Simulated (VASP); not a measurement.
# In4Sb3As (P-4m2) in VASP: a series of runs

The runs below take In4Sb3As through single point, with r2SCAN, PBE.

All numbers are computed with VASP 6.6.1; they aren't measurements. Logs are shortened: lines on timing, memory, paths and dates and some standing lists are left out, and cuts for length are marked.

## (1) The cell of the first run

The structure is tetragonal, space group P-4m2 (No. 115). The conventional cell has a = 4.609 Å, b = 4.609 Å, c = 12.999 Å, α = 90.00°, β = 90.00°, γ = 90.00°. As (site symmetry -4m2) has 4 In at 2.73 Å within 3.6 Å. Within 3.6 Å of In (site symmetry 2mm) lie 2 As at 2.73 Å and 2 Sb at 2.85 Å. In (site symmetry 2mm) has 4 Sb at 2.85 Å within 3.8 Å. Sb (site symmetry 2mm) has 4 In at 2.85 Å within 3.8 Å. Sb (site symmetry -4m2) has 4 In at 2.85 Å within 3.8 Å.

## (2) Single point, r2SCAN (34.52 Å³/atom)

Contents of POSCAR:

```
In4Sb3As
1.0
    4.6090239446      0.0000000000      0.0000000000
    0.0000000000      4.6090239446      0.0000000000
    0.0000000000      0.0000000000     12.9987684508
As In Sb
1 4 3
Direct
    0.0000000000      0.0000000000      0.0000000000
    0.0000000000      0.5000000000      0.8876518365
    0.5000000000      0.0000000000      0.6294370928
    0.0000000000      0.5000000000      0.3705629072
    0.5000000000      0.0000000000      0.1123481635
    0.5000000000      0.5000000000      0.7584818472
    0.0000000000      0.0000000000      0.5000000000
    0.5000000000      0.5000000000      0.2415181528
```

Contents of INCAR.step1:

```
ALGO = Normal ; EDIFF = 1E-4
ENCUT = 520 ; GGA = PE
ISMEAR = -1 ; LASPH = True
LCHARG = False ; LREAL = False
LWAVE = True ; NBANDS = 46
NELM = 60 ; PREC = Accurate
SIGMA = 0.02
```

Contents of INCAR.step2:

```
ALGO = Normal ; EDIFF = 1E-7
ENCUT = 520 ; ISIF = 2
ISMEAR = -1 ; ISTART = 1
LASPH = True ; LCHARG = True
LELF = True ; LMIXTAU = True
LREAL = False ; LVHAR = True
LWAVE = False ; METAGGA = R2SCAN
NBANDS = 46 ; NELM = 60
PREC = Accurate ; SIGMA = 0.02
```

Contents of KPOINTS:

```
k-points
0
Gamma
  6 6 2
```

Potentials or basis: VASP PAW PBE potentials, release 64 (As, In_d, Sb).

Command:

```
cat potpaw_PBE.64/As/POTCAR potpaw_PBE.64/In_d/POTCAR potpaw_PBE.64/Sb/POTCAR > POTCAR
cp INCAR.step1 INCAR
mpirun -np 1 vasp_std > vasp.out
cp INCAR.step2 INCAR
mpirun -np 1 vasp_std > vasp.out
```

OUTCAR:

```text
EDIFF = 1E-7
   ENCUT = 520
   ISIF = 2
   ISMEAR = -1
   ISTART = 1
   LASPH = True
   LREAL = False
   METAGGA = R2SCAN
   NELM = 60
   PREC = Accurate

 ion  position               nearest neighbor table
   1  0.000  0.000  0.000-   2 2.73   5 2.73   2 2.73   5 2.73
   2  0.000  0.500  0.888-   1 2.73   1 2.73   6 2.85   6 2.85
   3  0.500  0.000  0.629-   6 2.85   6 2.85   7 2.85   7 2.85
   4  0.000  0.500  0.371-   8 2.85   8 2.85   7 2.85   7 2.85
   5  0.500  0.000  0.112-   1 2.73   1 2.73   8 2.85   8 2.85
   6  0.500  0.500  0.758-   3 2.85   3 2.85   2 2.85   2 2.85
   7  0.000  0.000  0.500-   3 2.85   4 2.85   4 2.85   3 2.85
   8  0.500  0.500  0.242-   4 2.85   4 2.85   5 2.85   5 2.85

  LATTYP: Found a simple tetragonal cell.
 ALAT       =     4.6090239446
 C/A-ratio  =     2.8202865958

  Lattice vectors:

 A1 = (   4.6090239446,   0.0000000000,   0.0000000000)
 A2 = (   0.0000000000,   4.6090239446,   0.0000000000)
 A3 = (   0.0000000000,   0.0000000000,  12.9987684508)

Analysis of symmetry for initial positions (statically):
=====================================================================
 Subroutine PRICEL returns:
 Original cell was already a primitive cell.

 Routine SETGRP: Setting up the symmetry group for a
 simple tetragonal supercell.

 Subroutine GETGRP returns: Found  8 space group operations
 (whereof  8 operations were pure point group operations)
 out of a pool of 16 trial point group operations.

The static configuration has the point symmetry D_2d.

Analysis of symmetry for dynamics (positions and initial velocities):
=====================================================================
 Subroutine PRICEL returns:
 Original cell was already a primitive cell.

 Routine SETGRP: Setting up the symmetry group for a
 simple tetragonal supercell.

 Subroutine GETGRP returns: Found  8 space group operations
 (whereof  8 operations were pure point group operations)
 out of a pool of 16 trial point group operations.

The dynamic configuration has the point symmetry D_2d.

 Subroutine INISYM returns: Found  8 space group operations
 (whereof  8 operations are pure point group operations),
 and found     1 'primitive' translations

----------------------------------------------------------------------------------------

                                     Primitive cell

  volume of cell :     276.1342

  direct lattice vectors                    reciprocal lattice vectors
     4.609023945  0.000000000  0.000000000     0.216965677  0.000000000  0.000000000
[... 101 lines left out ...]
   POTIM  = 0.5000    time-step for ionic-motion
   TEBEG  =    0.0;   TEEND  =   0.0 temperature during run
   PSTRESS=    0.0 pullay stress
   NELECT =      72.0000    total number of electrons
   NUPDOWN=      -1.0000    fix difference up-down
   EMIN   =  10.00;   EMAX   =-10.00  energy-range for DOS
   EFERMI =   0.00;   METHOD = LEGACY
   ISMEAR =    -1;   SIGMA  =   0.02  broadening in eV -4-tet -1-fermi 0-gaus
   EFERMI_NEDOS =   21; number of points for ismear=-14 and -15
   IALGO  =     38    algorithm
   IMIX   =      4    mixing-type and parameters
     AMIX     =   0.40;   BMIX     =  1.00
     AMIX_MAG =   1.60;   BMIX_MAG =  1.00
  volume/ion in A,a.u.               =      34.52       232.93
  Fermi-wavevector in a.u.,A,eV,Ry     =   1.045873  1.976413 14.882737  1.093850
  Thomas-Fermi vector in A             =   2.180687
   LORBIT       =      0    0 simple, 1 ext, 2 COOP (PROOUT), +10 PAW based schemes
   METAGGA = R2SCAN    functional components
   LHFCALC =     F    Hartree Fock is set to
   AEXX    =    0.0000 exact exchange contribution
   IVDW    =     0    specifies the selected vdW correction
   LEPSILON=     F    determine dielectric tensor
   LRPA    =     F    only Hartree local field effects (RPA)
 non-spin polarized calculation
  energy-cutoff  :      520.00
  volume of cell :      276.13
 maximum number of plane-waves:      7469
 NGX is ok and might be reduce to    36
   NGX = 17   NGY = 17   NGZ = 49

 number of electron      71.9999967 magnetization

 Free energy of the ion-electron system (eV)
  ---------------------------------------------------
  ext. energy  EPLUGINS =         0.00000000
  ---------------------------------------------------
  free energy    TOTEN  =      -184.17597360 eV

  energy without entropy =     -184.17496709  energy(sigma->0) =     -184.17547034

 E-fermi :   4.1774     XC(G=0):  -9.0530

 val. band max:        4.1732232497   @ k =   0.0000   0.0000   0.0000
 cond. band min:       4.6943049063   @ k =   0.5000   0.0000   0.0000
 fundamental gap:      0.5210816565
 Fermi energy:         4.1774449274

 k-point     1 :       0.0000    0.0000    0.0000
  band No.  band energies     occupation
      1     -10.8993      2.00000
      2     -10.8266      2.00000
      3     -10.8221      2.00000
      4     -10.8106      2.00000
      5     -10.8106      2.00000
      6     -10.7832      2.00000
[... 969 lines left out ...]
     45      10.8252      0.00000
     46      10.8541      0.00000

------------------------ aborting loop because EDIFF is reached ----------------------------------------

  FORCE on cell =-STRESS in cart. coord.  units (eV):
  Direction    XX          YY          ZZ          XY          YZ          ZX
  --------------------------------------------------------------------------------------
  -------------------------------------------------------------------------------------
  Total       -2.2136753     -2.2136753     -2.2206497      0.0000000      0.0000000      0.0000000
  in kB      -12.8441205    -12.8441205    -12.8845872      0.0000000      0.0000000      0.0000000
  external PRESSURE =     -12.8576094 kB  Pullay stress =       0.0000000 kB

 VOLUME and BASIS-vectors are now :
 -----------------------------------------------------------------------------
  energy-cutoff  :      520.00
  volume of cell :      276.13
      direct lattice vectors                 reciprocal lattice vectors
     4.609023945  0.000000000  0.000000000     0.216965677  0.000000000  0.000000000
     0.000000000  4.609023945  0.000000000     0.000000000  0.216965677  0.000000000
     0.000000000  0.000000000 12.998768451     0.000000000  0.000000000  0.076930365

 POSITION                                       TOTAL-FORCE (eV/Angst)
 -----------------------------------------------------------------------------------
      0.00000      0.00000      0.00000         0.000000     -0.000000      0.000000
      0.00000      2.30451     11.53838         0.000000     -0.000000     -0.018428
      2.30451      0.00000      8.18191         0.000000     -0.000000      0.000355
      0.00000      2.30451      4.81686         0.000000     -0.000000     -0.000355
      2.30451      0.00000      1.46039        -0.000000     -0.000000      0.018428
      2.30451      2.30451      9.85933        -0.000000     -0.000000      0.001374
      0.00000      0.00000      6.49938         0.000000     -0.000000      0.000000
      2.30451      2.30451      3.13944         0.000000      0.000000     -0.001374
 -----------------------------------------------------------------------------------
    total drift:                                0.000000     -0.000000      0.000000

  FREE ENERGIE OF THE ION-ELECTRON SYSTEM (eV)
  ---------------------------------------------------
  free  energy   TOTEN  =      -184.1759736014 eV

  energy  without entropy=     -184.1749670851  energy(sigma->0) =     -184.17547034
```

OSZICAR.step1:

```text
N       E                     dE             d eps       ncg     rms          rms(c)
DAV:   1     0.650083732266E+03    0.65008E+03   -0.30881E+04  1840   0.161E+03
DAV:   2     0.486693828069E+02   -0.60141E+03   -0.58836E+03  1854   0.414E+02
DAV:   3    -0.249294146240E+02   -0.73599E+02   -0.71824E+02  2190   0.165E+02
DAV:   4    -0.288334233694E+02   -0.39040E+01   -0.38861E+01  2238   0.392E+01
DAV:   5    -0.289947520952E+02   -0.16133E+00   -0.16128E+00  2532   0.777E+00    0.806E+00
DAV:   6    -0.284685913551E+02    0.52616E+00   -0.10294E+00  2496   0.885E+00    0.459E+00
DAV:   7    -0.284400489455E+02    0.28542E-01   -0.64533E-01  2674   0.401E+00    0.106E+00
DAV:   8    -0.284349060634E+02    0.51429E-02   -0.78990E-02  2396   0.228E+00    0.657E-01
DAV:   9    -0.284374297867E+02   -0.25237E-02   -0.11151E-02  2268   0.451E-01    0.383E-01
DAV:  10    -0.284386903220E+02   -0.12605E-02   -0.26572E-03  2188   0.324E-01    0.110E-01
DAV:  11    -0.284390305706E+02   -0.34025E-03   -0.62625E-04  1740   0.124E-01    0.331E-02
DAV:  12    -0.284390731773E+02   -0.42607E-04   -0.90256E-05  1370   0.622E-02
   1 F= -.28439073E+02 E0= -.28438560E+02  d E =-.102661E-02
```

Wall time 9.7 min (1 thread of Intel Xeon 6975P-C (Granite Rapids), shared host); peak memory 0.5 GiB.

Results:

```
Free energy            : -184.1760 eV
Pressure               : -1.3 GPa
Largest force          : 0.018 eV/Å
Band gap on the k mesh : zero (filled and empty bands touch)
```

Forces on the atoms (eV/Å):
```
As   0.000  0.000  0.000
In   0.000  0.000 -0.018
In   0.000  0.000  0.000
In   0.000  0.000  0.000
In   0.000  0.000  0.018
Sb   0.000  0.000  0.001
Sb   0.000  0.000  0.000
Sb   0.000  0.000 -0.001
```

Levels at points of the mesh, in eV from the Fermi level:
| k point | band 34 | band 35 | band 36 | band 37 | band 38 | band 39 |
| --- | --- | --- | --- | --- | --- | --- |
| (0.00, 0.00, 0.00) | -0.26 | -0.05 | 0.00 | 0.00 | 1.56 | 1.71 |
| (0.50, 0.00, 0.00) | -0.87 | -0.84 | -0.81 | 0.52 | 0.94 | 2.13 |
| (0.50, 0.50, 0.00) | -2.18 | -2.18 | -2.13 | 1.63 | 1.69 | 1.69 |
| (0.00, 0.00, 0.50) | -0.64 | -0.39 | -0.39 | 1.37 | 1.39 | 1.73 |
| (0.50, 0.00, 0.50) | -0.85 | -0.84 | -0.83 | 1.22 | 1.72 | 1.78 |
| (0.50, 0.50, 0.50) | -2.46 | -2.39 | -2.35 | 2.36 | 2.36 | 2.44 |

Caveat: semilocal functionals underestimate gaps, and a narrow one can read as zero; the PAW data sets were made with another functional, which shifts forces and pressure a little; spin-orbit coupling is left out, which moves the levels of the heavy elements.

## (3) Single point, r2SCAN (35.52 Å³/atom)

This run uses another cell than the first one, of 35.52 Å³/atom.

POSCAR: that of step 2 with these lines changed.

```diff
@@ -2,5 +2,5 @@
 1.0
-    4.6090239446      0.0000000000      0.0000000000
-    0.0000000000      4.6090239446      0.0000000000
-    0.0000000000      0.0000000000     12.9987684508
+    4.6533442013      0.0000000000      0.0000000000
+    0.0000000000      4.6533442013      0.0000000000
+    0.0000000000      0.0000000000     13.1237642769
 As In Sb
```

Contents of INCAR.step1:

```
SYSTEM = In4Sb3As
ALGO = Normal ; EDIFF = 1E-4
ENCUT = 520 ; GGA = PE
ISMEAR = -1 ; LASPH = .True.
LCHARG = .False. ; LREAL = .False.
LWAVE = .True. ; NBANDS = 46
NELM = 60 ; PREC = Accurate
SIGMA = 0.02
```

Contents of INCAR.step2:

```
SYSTEM = In4Sb3As
ALGO = Normal ; EDIFF = 1E-6
ENCUT = 520 ; ISIF = 2
ISMEAR = -1 ; ISTART = 1
LASPH = .True. ; LCHARG = .False.
LMIXTAU = .True. ; LREAL = .False.
LWAVE = .False. ; METAGGA = R2SCAN
NBANDS = 46 ; NELM = 60
PREC = Accurate ; SIGMA = 0.02
```

Contents of KPOINTS:

```
k-points
0
Gamma
  6 6 2
  0 0 0
```

Potentials or basis: VASP PAW PBE potentials, release 64 (As, In_d, Sb).

Command:

```
cat potpaw_PBE.64/As/POTCAR potpaw_PBE.64/In_d/POTCAR potpaw_PBE.64/Sb/POTCAR > POTCAR
cp INCAR.step1 INCAR
mpirun -np 1 vasp_std > vasp.out
cp INCAR.step2 INCAR
mpirun -np 1 vasp_std > vasp.out
```

OUTCAR:

```text
SYSTEM = In4Sb3As
   EDIFF = 1E-6
   ENCUT = 520
   ISIF = 2
   ISMEAR = -1
   ISTART = 1
   LASPH = .True.
   LREAL = .False.
   METAGGA = R2SCAN
   NELM = 60
   PREC = Accurate

 ion  position               nearest neighbor table
   1  0.000  0.000  0.000-   2 2.75   5 2.75   2 2.75   5 2.75
   2  0.000  0.500  0.888-   1 2.75   1 2.75   6 2.88   6 2.88
   3  0.500  0.000  0.629-   6 2.88   6 2.88   7 2.88   7 2.88
   4  0.000  0.500  0.371-   8 2.88   8 2.88   7 2.88   7 2.88
   5  0.500  0.000  0.112-   1 2.75   1 2.75   8 2.88   8 2.88
   6  0.500  0.500  0.758-   3 2.88   3 2.88   2 2.88   2 2.88
   7  0.000  0.000  0.500-   3 2.88   4 2.88   4 2.88   3 2.88
   8  0.500  0.500  0.242-   4 2.88   4 2.88   5 2.88   5 2.88
[... 1186 lines left out ...]
  in kB      -23.5934594    -23.5934594    -23.6635853      0.0000000      0.0000000      0.0000000
  external PRESSURE =     -23.6168347 kB  Pullay stress =       0.0000000 kB

 VOLUME and BASIS-vectors are now :
 -----------------------------------------------------------------------------
  energy-cutoff  :      520.00
  volume of cell :      284.18
      direct lattice vectors                 reciprocal lattice vectors
     4.653344201  0.000000000  0.000000000     0.214899212  0.000000000  0.000000000
     0.000000000  4.653344201  0.000000000     0.000000000  0.214899212  0.000000000
     0.000000000  0.000000000 13.123764277     0.000000000  0.000000000  0.076197650

 POSITION                                       TOTAL-FORCE (eV/Angst)
 -----------------------------------------------------------------------------------
      0.00000      0.00000      0.00000         0.000000      0.000000      0.000000
      0.00000      2.32667     11.64933         0.000000      0.000000     -0.034329
      2.32667      0.00000      8.26058        -0.000000      0.000000      0.002010
      0.00000      2.32667      4.86318         0.000000      0.000000     -0.002010
      2.32667      0.00000      1.47443         0.000000      0.000000      0.034329
      2.32667      2.32667      9.95414         0.000000     -0.000000      0.002551
      0.00000      0.00000      6.56188         0.000000      0.000000      0.000000
      2.32667      2.32667      3.16963         0.000000     -0.000000     -0.002551
 -----------------------------------------------------------------------------------
    total drift:                                0.000000     -0.000000      0.000000

  FREE ENERGIE OF THE ION-ELECTRON SYSTEM (eV)
  ---------------------------------------------------
  free  energy   TOTEN  =      -184.0853697245 eV

  energy  without entropy=     -184.0843425595  energy(sigma->0) =     -184.08485614
```

Run time: 7.6 min. Hardware: 1 thread of Intel Xeon 6975P-C (Granite Rapids), shared host; peak memory 0.51 GiB.

What came out:

| Property | Result |
| --- | --- |
| Free energy | -184.0854 eV |
| Pressure | -2.4 GPa |
| Largest force | 0.034 eV/Å |
| Band gap on the k mesh | zero (filled and empty bands touch) |

Forces on the atoms (eV/Å):
```
As   0.000  0.000  0.000
In   0.000  0.000 -0.034
In   0.000  0.000  0.002
In   0.000  0.000 -0.002
In   0.000  0.000  0.034
Sb   0.000  0.000  0.003
Sb   0.000  0.000  0.000
Sb   0.000  0.000 -0.003
```

Caveat: semilocal functionals underestimate gaps, and a narrow one can read as zero; the PAW data sets were made with another functional, which shifts forces and pressure a little; spin-orbit coupling is left out, which moves the levels of the heavy elements.

## (4) Single point, r2SCAN (32.51 Å³/atom)

This run uses another cell than the first one, of 32.51 Å³/atom.

POSCAR: that of step 3 with these lines changed.

```diff
@@ -2,5 +2,5 @@
 1.0
-    4.6533442013      0.0000000000      0.0000000000
-    0.0000000000      4.6533442013      0.0000000000
-    0.0000000000      0.0000000000     13.1237642769
+    4.5177320346      0.0000000000      0.0000000000
+    0.0000000000      4.5177320346      0.0000000000
+    0.0000000000      0.0000000000     12.7412991008
 As In Sb
```

Contents of INCAR.step1:

```
PREC     = Accurate       # precision mode
ENCUT    = 520            # plane-wave cutoff, eV
ISMEAR   = -1             # smearing method
SIGMA    = 0.02           # smearing width, eV
LREAL    = False          # projectors in reciprocal space
LASPH    = True           # aspherical terms in the spheres
NELM     = 100            # most SCF steps
NBANDS   = 46             # bands
GGA      = PE             # functional
ALGO     = Normal         # electronic algorithm
EDIFF    = 1E-4           # SCF threshold, eV
LWAVE    = True           # write WAVECAR
LCHARG   = False          # write CHGCAR
```

Contents of INCAR.step2:

```
PREC     = Accurate       # precision mode
ENCUT    = 520            # plane-wave cutoff, eV
EDIFF    = 1E-7           # SCF threshold, eV
ISMEAR   = -1             # smearing method
SIGMA    = 0.02           # smearing width, eV
LREAL    = False          # projectors in reciprocal space
LASPH    = True           # aspherical terms in the spheres
NELM     = 100            # most SCF steps
ALGO     = Normal         # electronic algorithm
ISIF     = 2              # what is computed and relaxed
LWAVE    = False          # write WAVECAR
LCHARG   = False          # write CHGCAR
METAGGA  = R2SCAN         # meta-GGA
LMIXTAU  = True         
NBANDS   = 46             # bands
ISTART   = 1
```

Contents of KPOINTS:

```
Automatic mesh
0
Gamma
  6 6 2
```

Command:

```
cat potpaw_PBE.64/As/POTCAR potpaw_PBE.64/In_d/POTCAR potpaw_PBE.64/Sb/POTCAR > POTCAR
cp INCAR.step1 INCAR
mpirun -np 1 vasp_std > vasp.out
cp INCAR.step2 INCAR
mpirun -np 1 vasp_std > vasp.out
```

Wall time 36 min (1 thread of Intel Xeon 8259CL, shared host); peak memory 0.51 GiB.

It converged, with:

* Free energy: -184.1699 eV
* Pressure: 1.5 GPa
* Largest force: 0.005 eV/Å
* Band gap on the k mesh: 0.07 eV

Forces on the atoms (eV/Å):
```
As   0.000  0.000  0.000
In   0.000  0.000  0.005
In   0.000  0.000 -0.002
In   0.000  0.000  0.002
In   0.000  0.000 -0.005
Sb   0.000  0.000  0.004
Sb   0.000  0.000  0.000
Sb   0.000  0.000 -0.004
```

Levels at points of the mesh, in eV from the valence-band top:
```
           k point  band 34  band 35  band 36  band 37  band 38  band 39
(0.00, 0.00, 0.00)    -0.05     0.00     0.00     0.07     1.55     1.64
(0.50, 0.00, 0.00)    -0.95    -0.91    -0.88     0.61     1.09     2.26
(0.50, 0.50, 0.00)    -2.38    -2.38    -2.32     1.53     1.65     1.69
(0.00, 0.00, 0.50)    -0.71    -0.43    -0.43     1.38     1.41     1.91
(0.50, 0.00, 0.50)    -0.93    -0.92    -0.91     1.33     1.88     1.94
(0.50, 0.50, 0.50)    -2.68    -2.61    -2.56     2.39     2.42     2.42
```

Caveat: semilocal functionals underestimate gaps, and a narrow one can read as zero; the PAW data sets were made with another functional, which shifts forces and pressure a little; spin-orbit coupling is left out, which moves the levels of the heavy elements.

(Continued in part 2 of 2.)

The gap in the log of VASP goes by the Fermi energy; the results here count the filled bands.